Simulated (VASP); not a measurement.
Set up this calculation in VASP 6.6.1, as the native input.

| Quantity | Value |
| --- | --- |
| Task | single point |
| Functional | PBE |
| Potentials or basis | VASP PAW PBE potentials, release 64 (Mg, S, I) |
| Cutoff | 600 eV |
| k mesh | 6 × 6 × 2 |
| Occupations | gaussian, width 0.1 eV |
| Spin | no spin polarisation |
| Dipole correction | no |
| Further INCAR settings | ALGO = Normal; EDIFF = 1e-06; NBANDS = 14 |

The structure of MgSI lies in POSCAR:

```
MgSI
1.0
    3.4462659329      0.0000000000      0.0000000000
    0.0000000000      3.4462659329      0.0000000000
    0.0000000000      0.0000000000      9.5224667937
Mg S I
1 1 1
Direct
    0.0000000000      0.0000000000      0.0000000000
    0.5000000000      0.5000000000      0.0000000000
    0.5000000000      0.5000000000      0.5000000000
```

The cell was generated, and may not be a known phase.

The input as run:

INCAR

```
SYSTEM = MgSI
ALGO = Normal ; EDIFF = 1E-6
ENCUT = 600 ; GGA = PE
GGA_COMPAT = .FALSE. ; ISIF = 2
ISMEAR = 0 ; LASPH = .TRUE.
LCHARG = .FALSE. ; LREAL = .FALSE.
LWAVE = .FALSE. ; NBANDS = 14
NELM = 120 ; PREC = Accurate
SIGMA = 0.1
```

KPOINTS

```
k-points
0
G
  6 6 2
  0 0 0
```

Potentials or basis: VASP PAW PBE potentials, release 64 (Mg, S, I).

The run is started by

```bash
$ cat potpaw_PBE.64/Mg/POTCAR potpaw_PBE.64/S/POTCAR potpaw_PBE.64/I/POTCAR > POTCAR
$ mpirun -np 1 vasp_std > vasp.out
```

Results of the run:

| Property | Result |
| --- | --- |
| Pressure | 0.2 GPa |
| Band gap on the k mesh | zero (an odd number of electrons rules out a gap without spin polarisation) |

Caveat: spin-orbit coupling is left out, which moves the levels of the heavy elements; this functional lacks dispersion, which binds layers or chains, so the pressure and a relaxed spacing across them are unreliable; an odd number of electrons without spin polarisation forces a metal; a magnetic or distorted state may lie lower.

Run time: 82 s on 1 thread of Intel(R) Xeon(R) Processor (Emerald Rapids) (shared host), peak memory 0.26 GiB.
